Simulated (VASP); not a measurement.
Set up this calculation in VASP 6.6.1, as the native input.

```
Task                   : single point
Functional             : PBE
Potentials or basis    : VASP PAW PBE potentials, release 64 (Mn_pv, Sn_d)
Cutoff                 : 520 eV
k mesh                 : 4 × 4 × 4
Occupations            : gaussian, width 0.1 eV
Spin                   : collinear spin, ferromagnetic start
Starting moments       : [4.0, 4.0, 0.0] μB
Dipole correction      : no
Further INCAR settings : ALGO = Fast; EDIFF = 1e-07; NBANDS = 31
```

The structure of Mn2Sn lies in POSCAR:

```
Mn2Sn
1.0
    2.5726630387     -2.5726150693      0.0000000000
    2.5726630387      2.5726150693      0.0000000000
    0.0000000000      0.0000000000      5.0168607218
Mn Sn
2 1
Direct
    0.0000000000      0.0000000000      0.0000000000
    0.0000000000      0.0000000000      0.5000000000
    0.5000000000      0.5000000000      0.0000000000
```

The cell was generated, and may not be a known phase.

These files were run (other wordings do the same):

INCAR

```
SYSTEM = Mn2Sn
PREC = Accurate
ENCUT = 520
EDIFF = 1E-7
ISMEAR = 0
SIGMA = 0.1
LREAL = .FALSE.
LASPH = .TRUE.
NELM = 150
ALGO = Fast
ISIF = 2
LWAVE = .FALSE.
LCHARG = .TRUE.
ISPIN = 2
MAGMOM = 4 4 0
LORBIT = 11
LMAXMIX = 4
GGA = PE
LELF = .TRUE.
LVHAR = .TRUE.
NBANDS = 31
```

KPOINTS

```
Automatic mesh
0
G
  4 4 4
  0 0 0
```

Potentials or basis: VASP PAW PBE potentials, release 64 (Mn_pv, Sn_d).

The run is started by

```sh
$ cat potpaw_PBE.64/Mn_pv/POTCAR potpaw_PBE.64/Sn_d/POTCAR > POTCAR
$ mpirun -np 1 vasp_std > vasp.out
```

It gave:

The pressure is -0.1 GPa, the net moment is 6.83 μB per cell and the site moments are Mn +2.47, +4.11; Sn -0.13 μB. The valence electrons inside the program's atomic spheres are Mn 11.78, 11.37; Sn 12.39.

Caveat: the k points lie up to 0.43 Å⁻¹ apart.

Wall time 2.2 min on 1 thread of Intel Xeon 8259CL (shared host), peak memory 0.24 GiB.
